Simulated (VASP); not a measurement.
# Cr (P6_3/mmc) in VASP: single point with LDA

Aim: the single point of Cr with LDA.

Everything below comes from runs of VASP 6.6.1. Logs are shortened: lines on timing, memory, paths and dates and some standing lists are left out, and cuts for length are marked.

### 1 The cell of the first run

Symmetry: P6_3/mmc, No. 194, hexagonal system. Conventional cell: a = 2.714 Å, b = 2.714 Å, c = 4.410 Å, α = 90.00°, β = 90.00°, γ = 120.00°. Cr (site symmetry -6m2) has 12 Cr at 2.71 Å within 3.6 Å.

This isn't the form of Cr at room conditions, which is bcc.

### 2 Single point, LDA

INCAR

```
PREC = Accurate ; ENCUT = 700
EDIFF = 1E-6 ; ISMEAR = -1
SIGMA = 0.03 ; LREAL = F
LASPH = T ; NELM = 120
ALGO = Normal ; ISIF = 2
LWAVE = F ; LCHARG = F
GGA = CA ; NBANDS = 21
GGA_COMPAT = F
```

KPOINTS

```
Automatic mesh
0
Gamma
  12 12 7
```

POSCAR

```
Cr
1.0
    2.7140000000      0.0000000000      0.0000000000
   -1.3570000000      2.3503929459      0.0000000000
    0.0000000000      0.0000000000      4.4100000000
Cr
2
Direct
    0.3333333333      0.6666666667      0.2500000000
    0.6666666667      0.3333333333      0.7500000000
```

Potentials or basis: VASP PAW LDA potentials, release 64 (Cr_sv).

Launch:

```bash
> cat potpaw_LDA.64/Cr_sv/POTCAR > POTCAR
> mpirun -np 1 vasp_std > vasp.out
```

OUTCAR:

```text
PREC = Accurate
   ENCUT = 700
   EDIFF = 1E-6
   ISMEAR = -1
   LREAL = F
   LASPH = T
   NELM = 120
   ISIF = 2
   GGA = CA

 ion  position               nearest neighbor table
   1  0.333  0.667  0.250-   2 2.71   2 2.71   2 2.71   2 2.71   2 2.71   2 2.71
   2  0.667  0.333  0.750-   1 2.71   1 2.71   1 2.71   1 2.71   1 2.71   1 2.71

  LATTYP: Found a hexagonal cell.
 ALAT       =     2.7140000000
 C/A-ratio  =     1.6249078850

  Lattice vectors:

 A1 = (   2.7140000000,   0.0000000000,   0.0000000000)
 A2 = (  -1.3570000000,   2.3503929459,   0.0000000000)
 A3 = (   0.0000000000,   0.0000000000,   4.4100000000)

Analysis of symmetry for initial positions (statically):
=====================================================================
 Subroutine PRICEL returns:
 Original cell was already a primitive cell.

 Routine SETGRP: Setting up the symmetry group for a
 hexagonal supercell.

 Subroutine GETGRP returns: Found 24 space group operations
 (whereof 12 operations were pure point group operations)
 out of a pool of 24 trial point group operations.

The static configuration has the point symmetry D_3d.
 The point group associated with its full space group is D_6h.

Analysis of symmetry for dynamics (positions and initial velocities):
=====================================================================
 Subroutine PRICEL returns:
 Original cell was already a primitive cell.

 Routine SETGRP: Setting up the symmetry group for a
 hexagonal supercell.

 Subroutine GETGRP returns: Found 24 space group operations
 (whereof 12 operations were pure point group operations)
 out of a pool of 24 trial point group operations.

The dynamic configuration has the point symmetry D_3d.
 The point group associated with its full space group is D_6h.

 Subroutine INISYM returns: Found 24 space group operations
 (whereof 12 operations are pure point group operations),
 and found     1 'primitive' translations

----------------------------------------------------------------------------------------

                                     Primitive cell

  volume of cell :      28.1312

  direct lattice vectors                    reciprocal lattice vectors
     2.714000000  0.000000000  0.000000000     0.368459838  0.212730387  0.000000000
    -1.357000000  2.350392946  0.000000000     0.000000000  0.425460773  0.000000000
     0.000000000  0.000000000  4.410000000     0.000000000  0.000000000  0.226757370

  length of vectors
[... 72 lines left out ...]
 SYSTEM =  unknown system
   PREC   = accura    normal or accurate (medium, high low for compatibility)
   ISTART =      0    job   : 0-new  1-cont  2-samecut
   ICHARG =      2    charge: 1-file 2-atom 10-const
   ISPIN  =      1    spin polarized calculation?
   LNONCOLLINEAR =      F non collinear calculations
   LSORBIT =      F    spin-orbit coupling
   LASPH  =      T    aspherical Exc in radial PAW
   ENCUT  =  700.0 eV  51.45 Ry    7.17 a.u.   5.85  5.85  9.51*2*pi/ulx,y,z
   NELM   =    120;   NELMIN=  2; NELMDL= -5     # of ELM steps
   EDIFF  = 0.1E-05   stopping-criterion for ELM
   LREAL  =      F    real-space projection
   EDIFFG = 0.1E-04   stopping-criterion for IOM
   NSW    =      0    number of steps for IOM
   IBRION =     -1    ionic relax: 0-MD 1-quasi-New 2-CG
   NFREE  =      0    steps in history (QN), initial steepest desc. (CG)
   ISIF   =      2    stress and relaxation
   ISYM   =      2    0-nonsym 1-usesym 2-fastsym
   POTIM  = 0.5000    time-step for ionic-motion
   TEBEG  =    0.0;   TEEND  =   0.0 temperature during run
   PSTRESS=    0.0 pullay stress
   NELECT =      28.0000    total number of electrons
   NUPDOWN=      -1.0000    fix difference up-down
   EMIN   =  10.00;   EMAX   =-10.00  energy-range for DOS
   EFERMI =   0.00;   METHOD = LEGACY
   ISMEAR =    -1;   SIGMA  =   0.03  broadening in eV -4-tet -1-fermi 0-gaus
   EFERMI_NEDOS =   21; number of points for ismear=-14 and -15
   IALGO  =     38    algorithm
   IMIX   =      4    mixing-type and parameters
     AMIX     =   0.40;   BMIX     =  1.00
     AMIX_MAG =   1.60;   BMIX_MAG =  1.00
  volume/ion in A,a.u.               =      14.07        94.92
  Fermi-wavevector in a.u.,A,eV,Ry     =   1.634549  3.088849 36.351359  2.671750
  Thomas-Fermi vector in A             =   2.726169
   LORBIT       =      0    0 simple, 1 ext, 2 COOP (PROOUT), +10 PAW based schemes
   GGA     = CA    functional components
   LHFCALC =     F    Hartree Fock is set to
   AEXX    =    0.0000 exact exchange contribution
   IVDW    =     0    specifies the selected vdW correction
   LEPSILON=     F    determine dielectric tensor
   LRPA    =     F    only Hartree local field effects (RPA)
 non-spin polarized calculation
  energy-cutoff  :      700.00
  volume of cell :       28.13
 maximum number of plane-waves:      1200
 NGX is ok and might be reduce to    24
   NGX = 11   NGY = 11   NGZ = 19

 number of electron      27.9999988 magnetization

 Free energy of the ion-electron system (eV)
  ---------------------------------------------------
  ext. energy  EPLUGINS =         0.00000000
  ---------------------------------------------------
  free energy    TOTEN  =       -19.54884092 eV

  energy without entropy =      -19.53060986  energy(sigma->0) =      -19.53972539

 E-fermi :  10.3893     XC(G=0): -12.9270

 val. band max:       10.3846598264   @ k =   0.0833   0.0833   0.1429
 cond. band min:      10.3930977286   @ k =   0.0833   0.0833   0.4286
 fundamental gap:      0.0084379023
 Fermi energy:        10.3893288801

 k-point     1 :       0.0000    0.0000    0.0000
  band No.  band energies     occupation
      1     -60.3106      2.00000
      2     -60.2164      2.00000
      3     -32.2685      2.00000
      4     -31.8643      2.00000
      5     -31.8643      2.00000
      6     -31.7951      2.00000
[... 565 lines left out ...]
     20      15.8772      0.00000
     21      19.6141      0.00000

 [... further k-points ...]
[... 5 lines left out ...]
  --------------------------------------------------------------------------------------
  -------------------------------------------------------------------------------------
  Total       -7.4118712     -7.4118712     -5.9512674      0.0000000      0.0000000      0.0000000
  in kB     -422.1332260   -422.1332260   -338.9464889      0.0000000      0.0000000      0.0000000
  external PRESSURE =    -394.4043136 kB  Pullay stress =       0.0000000 kB

 VOLUME and BASIS-vectors are now :
 -----------------------------------------------------------------------------
  energy-cutoff  :      700.00
  volume of cell :       28.13
      direct lattice vectors                 reciprocal lattice vectors
     2.714000000  0.000000000  0.000000000     0.368459838  0.212730387  0.000000000
    -1.357000000  2.350392946  0.000000000     0.000000000  0.425460773  0.000000000
     0.000000000  0.000000000  4.410000000     0.000000000  0.000000000  0.226757370

 POSITION                                       TOTAL-FORCE (eV/Angst)
 -----------------------------------------------------------------------------------
     -0.00000      1.56693      1.10250        -0.000000     -0.000000      0.000000
      1.35700      0.78346      3.30750         0.000000      0.000000      0.000000
 -----------------------------------------------------------------------------------
    total drift:                               -0.000000      0.000000     -0.000000

  FREE ENERGIE OF THE ION-ELECTRON SYSTEM (eV)
  ---------------------------------------------------
  free  energy   TOTEN  =       -19.5488409206 eV

  energy  without entropy=      -19.5306098625  energy(sigma->0) =      -19.53972539
```

stdout:

```text
POSCAR found type information on POSCAR Cr
 POSCAR found :  1 types and       2 ions
 scaLAPACK will be used
 LDA part: xc-table for (Slater(with rela. corr.)+CA(PZ))
 , standard interpolation
 POSCAR, INCAR and KPOINTS ok, starting setup
 FFT: planning ... GRIDC
 FFT: planning ... GRID_SOFT
 FFT: planning ... GRID
 WAVECAR not read
 entering main loop
```

Run time: 51 s. Hardware: 1 thread of Intel Xeon Platinum 8259CL at 2.50GHz (Skylake/Cascade Lake), shared host; peak memory 0.17 GiB.

What came out:

| Property | Result |
| --- | --- |
| Free energy | -19.5488 eV |
| Pressure | -39.4 GPa |
| Band gap on the k mesh | zero (bands 14 and 15 overlap by 0.90 eV) |

Stress tensor (GPa, compression positive):
```
-42.21   0.00   0.00
  0.00 -42.21   0.00
  0.00   0.00 -33.89
```

Caveat: the stress differs along the axes, from -42 to -34 GPa; the run has no spin polarisation.
